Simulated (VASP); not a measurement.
Write the native input for VASP 6.6.1 that does the following.

```
Task                   : single point
Functional             : LDA
Potentials or basis    : VASP PAW LDA potentials, release 64 (N)
Cutoff                 : 520 eV
k mesh                 : 15 × 15 × 8
Occupations            : gaussian, width 0.15 eV
Spin                   : no spin polarisation
Dipole correction      : no
Further INCAR settings : ALGO = Normal; EDIFF = 1e-06; NBANDS = 12
```

The structure of N lies in POSCAR:

```
N
1.0
    3.4838415837      0.0000000000      0.0000000000
   -1.7419207918      3.0170953142      0.0000000000
    0.0000000000      0.0000000000      6.1256000000
N
2
Direct
    0.3333333333      0.6666666667      0.2500000000
    0.6666666667      0.3333333333      0.7500000000
```

This cell differs from its parent crystal: strain -0.040 along x and y, +0.040 along z.

These files were run (other wordings do the same):

INCAR

```
SYSTEM = N
ALGO = Normal
EDIFF = 1E-6
ENCUT = 520
ISIF = 2
ISMEAR = 0
LASPH = .TRUE.
LCHARG = .FALSE.
LREAL = .FALSE.
LWAVE = .FALSE.
NBANDS = 12
NELM = 60
PREC = Accurate
SIGMA = 0.15
```

KPOINTS

```
k-points
0
G
  15 15 8
  0 0 0
```

Potentials or basis: VASP PAW LDA potentials, release 64 (N).

Run with:

```console
$ cat potpaw_LDA.64/N/POTCAR > POTCAR
$ mpirun -np 1 vasp_std > vasp.out
```

It gave:

```
Pressure               : -9.3 GPa
Band gap on the k mesh : zero (bands 5 and 6 overlap by 0.91 eV)
```

Caveat: the cell differs from its parent crystal (strain -0.040 along x and y, +0.040 along z); the cell stands under tension; the nearest neighbours stand farther apart than a usual bond.

Wall time 34 s on 1 thread of Intel(R) Xeon(R) Platinum 8488C (Sapphire Rapids), with other jobs on the host, peak memory 0.2 GiB.
